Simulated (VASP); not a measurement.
# HfO2 (Fm-3m) in VASP: notebook, part 2 of 2

VASP 6.6.1. Earlier steps stand in the parts before.

**5. Single point, LDA (10.04 Å³/atom)**

This run uses another cell than the first one, of 10.04 Å³/atom.

Contents of INCAR:

```
  PREC = Accurate
  ENCUT = 600
  EDIFF = 1E-6
  ISMEAR = 0
  SIGMA = 0.05
  LREAL = F
  LASPH = T
  NELM = 120
  ALGO = Normal
  ISIF = 2
  LWAVE = F
  LCHARG = F
  NBANDS = 18
  GGA_COMPAT = F
```

Contents of KPOINTS:

```
Automatic mesh
0
Gamma
  8 8 8
```

Contents of POSCAR:

```
HfO2
1.0
    0.0000000000      2.4692409717      2.4692409717
    2.4692409717      0.0000000000      2.4692409717
    2.4692409717      2.4692409717      0.0000000000
Hf O
1 2
Direct
    0.0000000000      0.0000000000      0.0000000000
    0.2500000000      0.2500000000      0.2500000000
    0.7500000000      0.7500000000      0.7500000000
```

Potentials or basis: VASP PAW LDA potentials, release 64 (Hf_pv, O).

Run with:

```console
$ cat potpaw_LDA.64/Hf_pv/POTCAR potpaw_LDA.64/O/POTCAR > POTCAR
$ mpirun -np 1 vasp_std > vasp.out
```

OUTCAR:

```text
PREC = Accurate
   ENCUT = 600
   EDIFF = 1E-6
   ISMEAR = 0
   LREAL = F
   LASPH = T
   NELM = 120
   ISIF = 2

 ion  position               nearest neighbor table
   1  0.000  0.000  0.000-   2 2.14   3 2.14   3 2.14   3 2.14   3 2.14   2 2.14   2 2.14   2 2.14

   2  0.250  0.250  0.250-   1 2.14   1 2.14   1 2.14   1 2.14
   3  0.750  0.750  0.750-   1 2.14   1 2.14   1 2.14   1 2.14

  LATTYP: Found a face centered cubic cell.
 ALAT       =     4.9384819434

  Lattice vectors:

 A1 = (   0.0000000000,   2.4692409717,   2.4692409717)
 A2 = (   2.4692409717,   0.0000000000,   2.4692409717)
 A3 = (   2.4692409717,   2.4692409717,   0.0000000000)

Analysis of symmetry for initial positions (statically):
=====================================================================
 Subroutine PRICEL returns:
 Original cell was already a primitive cell.

 Routine SETGRP: Setting up the symmetry group for a
 face centered cubic supercell.

 Subroutine GETGRP returns: Found 48 space group operations
 (whereof 48 operations were pure point group operations)
 out of a pool of 48 trial point group operations.

The static configuration has the point symmetry O_h .
[... 162 lines left out ...]

 E-fermi :   5.1162     XC(G=0): -12.7293

 val. band max:        4.7659405518   @ k =   0.5000   0.5000   0.0000
 cond. band min:       8.5681387942   @ k =   0.5000   0.5000   0.0000
 fundamental gap:      3.8021982425
 Fermi energy:         5.1162107781

 k-point     1 :       0.0000    0.0000    0.0000
  band No.  band energies     occupation
      1     -24.3836      2.00000
      2     -24.3836      2.00000
      3     -24.3836      2.00000
      4     -14.2195      2.00000
      5     -10.6416      2.00000
      6      -1.1487      2.00000
[... 481 lines left out ...]
      5     -11.5844      2.00000
      6      -0.5358      2.00000
[... 10 lines left out ...]
     17      16.0486      0.00000
     18      17.8069      0.00000

 [... further k-points ...]

------------------------ aborting loop because EDIFF is reached ----------------------------------------

  FORCE on cell =-STRESS in cart. coord.  units (eV):
  Direction    XX          YY          ZZ          XY          YZ          ZX
  --------------------------------------------------------------------------------------
  -------------------------------------------------------------------------------------
  Total        1.4594912      1.4594912      1.4594912     -0.0000000      0.0000000     -0.0000000
  in kB       77.6589706     77.6589706     77.6589706     -0.0000000      0.0000000     -0.0000000
  external PRESSURE =      77.6589706 kB  Pullay stress =       0.0000000 kB

 VOLUME and BASIS-vectors are now :
 -----------------------------------------------------------------------------
  energy-cutoff  :      600.00
  volume of cell :       30.11
      direct lattice vectors                 reciprocal lattice vectors
     0.000000000  2.469240972  2.469240972    -0.202491375  0.202491375  0.202491375
     2.469240972  0.000000000  2.469240972     0.202491375 -0.202491375  0.202491375
     2.469240972  2.469240972  0.000000000     0.202491375  0.202491375 -0.202491375

 POSITION                                       TOTAL-FORCE (eV/Angst)
 -----------------------------------------------------------------------------------
      0.00000      0.00000      0.00000         0.000000      0.000000      0.000000
      1.23462      1.23462      1.23462        -0.000000     -0.000000     -0.000000
      3.70386      3.70386      3.70386         0.000000      0.000000      0.000000
 -----------------------------------------------------------------------------------
    total drift:                                0.000000      0.000000      0.000000

  FREE ENERGIE OF THE ION-ELECTRON SYSTEM (eV)
  ---------------------------------------------------
  free  energy   TOTEN  =       -33.0563175755 eV

  energy  without entropy=      -33.0563175755  energy(sigma->0) =      -33.05631758
```

OSZICAR:

```text
N       E                     dE             d eps       ncg     rms          rms(c)
DAV:   1     0.956064972528E+02    0.95606E+02   -0.13788E+04  1044   0.136E+03
DAV:   2    -0.344883328693E+02   -0.13009E+03   -0.12700E+03  1316   0.307E+02
DAV:   3    -0.385882196109E+02   -0.40999E+01   -0.40817E+01  1256   0.474E+01
DAV:   4    -0.386107381120E+02   -0.22519E-01   -0.22512E-01  1290   0.376E+00
DAV:   5    -0.386108639780E+02   -0.12587E-03   -0.12586E-03  1186   0.271E-01    0.586E+01
DAV:   6    -0.332426246177E+02    0.53682E+01   -0.18812E+01  1078   0.324E+01    0.485E+01
DAV:   7    -0.331117611597E+02    0.13086E+00   -0.68519E-01  1208   0.674E+00    0.310E+01
DAV:   8    -0.330711746975E+02    0.40586E-01   -0.20517E-01  1156   0.396E+00    0.792E+00
DAV:   9    -0.330569384953E+02    0.14236E-01   -0.57255E-02  1158   0.183E+00    0.267E+00
DAV:  10    -0.330563085673E+02    0.62993E-03   -0.25508E-03  1164   0.381E-01    0.430E-01
DAV:  11    -0.330563184841E+02   -0.99168E-05   -0.13212E-04  1180   0.101E-01    0.763E-02
DAV:  12    -0.330563174576E+02    0.10265E-05   -0.31121E-06  1168   0.145E-02    0.772E-03
DAV:  13    -0.330563175755E+02   -0.11793E-06   -0.41454E-07   664   0.499E-03
   1 F= -.33056318E+02 E0= -.33056318E+02  d E =-.803422E-25
```

Run time: 9.7 s. Hardware: 1 thread of Intel Xeon 8481C, shared host; peak memory 0.15 GiB.

Results:

```yaml
Free_energy: -33.0563 eV
Pressure: 7.8 GPa
Band_gap_on_the_k_mesh: 3.80 eV
```

Caveat: the cell stands under pressure; spin-orbit coupling is left out, which moves the levels of the heavy elements.

**6. The runs side by side**

```tsv
level	potentials or basis	cell	cutoff (eV)	gap on the mesh (eV)	pressure (GPa)
r2SCAN+D4	VASP PAW PBE potentials, release 64 (Hf_pv, O)	a = 3.547 Å, angles 60.0°, 3 atoms	660	4.39	1.2
LDA	VASP PAW LDA potentials, release 64 (Hf_pv, O)	a = 3.512 Å, angles 60.0°, 3 atoms	600	3.76	2.4
r2SCAN+D4	VASP PAW PBE potentials, release 64 (Hf_pv, O)	a = 3.595 Å, angles 60.0°, 3 atoms	660	4.28	-9.2
LDA	VASP PAW LDA potentials, release 64 (Hf_pv, O)	a = 3.492 Å, angles 60.0°, 3 atoms	600	3.80	7.8
```

Alike in all rows: task single point; no spin polarisation; k mesh 8 × 8 × 8; smearing gaussian 0.05 eV.

Caveats: spin-orbit coupling is left out, which moves the levels of the heavy elements; the PAW data sets were made with another functional, which shifts forces and pressure a little (at least some runs); the cell stands under tension (at least some runs); the cell stands under pressure (at least some runs).

Absolute energies hang on the potentials; compare differences alone.
